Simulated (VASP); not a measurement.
# As2S (I4_1/amd) in VASP: notebook, part 2 of 2

VASP 6.6.1. Earlier steps stand in the parts before.

### 3 Single point, r2SCAN

This run uses another cell than the first one, of 19.97 Å³/atom.

File POSCAR:

```
As2S
1.0
   -3.4761893241      3.4761893241      2.4785125885
    3.4761893241     -3.4761893241      2.4785125885
    3.4761893241      3.4761893241     -2.4785125885
As S
4 2
Direct
    0.8750000000      0.1250000000      0.7500000000
    0.3750000000      0.1250000000      0.2500000000
    0.8750000000      0.6250000000      0.7500000000
    0.8750000000      0.1250000000      0.2500000000
    0.5000000000      0.5000000000      0.0000000000
    0.2500000000      0.7500000000      0.5000000000
```

File INCAR.step1:

```
PREC     = Accurate       # precision mode
ENCUT    = 520            # plane-wave cutoff, eV
ISMEAR   = 0              # smearing method
SIGMA    = 0.1            # smearing width, eV
LREAL    = False          # projectors in reciprocal space
LASPH    = True           # aspherical terms in the spheres
NELM     = 60             # most SCF steps
NBANDS   = 25             # bands
GGA      = PE             # functional
ALGO     = Normal         # electronic algorithm
EDIFF    = 1E-4           # SCF threshold, eV
LWAVE    = True           # write WAVECAR
LCHARG   = False          # write CHGCAR
```

File INCAR.step2:

```
PREC     = Accurate       # precision mode
ENCUT    = 520            # plane-wave cutoff, eV
EDIFF    = 1E-7           # SCF threshold, eV
ISMEAR   = 0              # smearing method
SIGMA    = 0.1            # smearing width, eV
LREAL    = False          # projectors in reciprocal space
LASPH    = True           # aspherical terms in the spheres
NELM     = 60             # most SCF steps
ALGO     = Normal         # electronic algorithm
ISIF     = 2              # what is computed and relaxed
LWAVE    = False          # write WAVECAR
LCHARG   = False          # write CHGCAR
METAGGA  = R2SCAN         # meta-GGA
LMIXTAU  = True         
NBANDS   = 25             # bands
ISTART   = 1
```

File KPOINTS:

```
Automatic mesh
0
Gamma
  10 10 10
```

Potentials or basis: VASP PAW PBE potentials, release 64 (As, S).

Started as:

```bash
$ cat potpaw_PBE.64/As/POTCAR potpaw_PBE.64/S/POTCAR > POTCAR
$ cp INCAR.step1 INCAR
$ mpirun -np 1 vasp_std > vasp.out
$ cp INCAR.step2 INCAR
$ mpirun -np 1 vasp_std > vasp.out
```

OUTCAR:

```text
PREC = Accurate
   ENCUT = 520
   EDIFF = 1E-7
   ISMEAR = 0
   LREAL = False
   LASPH = True
   NELM = 60
   ISIF = 2
   METAGGA = R2SCAN
   ISTART = 1

 ion  position               nearest neighbor table
   1  0.875  0.125  0.750-   5 2.54   6 2.54   4 2.75   4 2.75   3 2.75   3 2.75
   2  0.375  0.125  0.250-   5 2.54   6 2.54   3 2.75   4 2.75   4 2.75   3 2.75
   3  0.875  0.625  0.750-   5 2.54   6 2.54   1 2.75   2 2.75   1 2.75   2 2.75
   4  0.875  0.125  0.250-   6 2.54   5 2.54   2 2.75   1 2.75   1 2.75   2 2.75
   5  0.500  0.500  0.000-   4 2.54   2 2.54   3 2.54   1 2.54
   6  0.250  0.750  0.500-   1 2.54   2 2.54   3 2.54   4 2.54

[... 881 lines left out ...]
  -------------------------------------------------------------------------------------
  Total       -0.1116484     -0.1116484     -0.0620413      0.0000000      0.0000000      0.0000000
  in kB       -1.4931554     -1.4931554     -0.8297236      0.0000000      0.0000000      0.0000000
  external PRESSURE =      -1.2720114 kB  Pullay stress =       0.0000000 kB

 VOLUME and BASIS-vectors are now :
 -----------------------------------------------------------------------------
  energy-cutoff  :      520.00
  volume of cell :      119.80
      direct lattice vectors                 reciprocal lattice vectors
    -3.476189324  3.476189324  2.478512589     0.000000000  0.143835664  0.201733896
     3.476189324 -3.476189324  2.478512589     0.143835664  0.000000000  0.201733896
     3.476189324  3.476189324 -2.478512589     0.143835664  0.143835664  0.000000000

 POSITION                                       TOTAL-FORCE (eV/Angst)
 -----------------------------------------------------------------------------------
     -0.00000      5.21428      0.61963        -0.000000      0.000000      0.000000
      0.00000      1.73809      0.61963        -0.000000      0.000000      0.000000
      1.73809      3.47619      1.85888        -0.000000      0.000000      0.000000
     -1.73809      3.47619      1.85888        -0.000000      0.000000      0.000000
      0.00000      0.00000      2.47851         0.000000     -0.000000      0.000000
      3.47619      0.00000      1.23926        -0.000000      0.000000     -0.000000
 -----------------------------------------------------------------------------------
    total drift:                               -0.000000      0.000000     -0.000000

  FREE ENERGIE OF THE ION-ELECTRON SYSTEM (eV)
  ---------------------------------------------------
  free  energy   TOTEN  =       -74.2225785307 eV

  energy  without entropy=      -74.2142616275  energy(sigma->0) =      -74.21842008
```

OUTCAR.step1:

```text
PREC = Accurate
   ENCUT = 520
   ISMEAR = 0
   LREAL = False
   LASPH = True
[... 911 lines left out ...]
      1.73809      3.47619      1.85888         0.000000     -0.000000      0.000000
     -1.73809      3.47619      1.85888         0.000000     -0.000000      0.000000
      0.00000      0.00000      2.47851         0.000000     -0.000000     -0.000000
      3.47619      0.00000      1.23926        -0.000000      0.000000     -0.000000
 -----------------------------------------------------------------------------------
    total drift:                               -0.000000      0.000000     -0.000000

  FREE ENERGIE OF THE ION-ELECTRON SYSTEM (eV)
  ---------------------------------------------------
  free  energy   TOTEN  =       -26.4889802455 eV

  energy  without entropy=      -26.4804714396  energy(sigma->0) =      -26.48472584
```

It took 10 min on 1 thread of Intel Xeon 6975P-C (Granite Rapids), shared host; peak memory 0.45 GiB.

Results:

| Quantity | Value |
| --- | --- |
| Free energy | -74.2226 eV |
| Pressure | -0.1 GPa |
| Band gap on the k mesh | zero (bands 16 and 17 overlap by 0.68 eV) |

Caveat: the PAW data sets were made with another functional, which shifts forces and pressure a little.
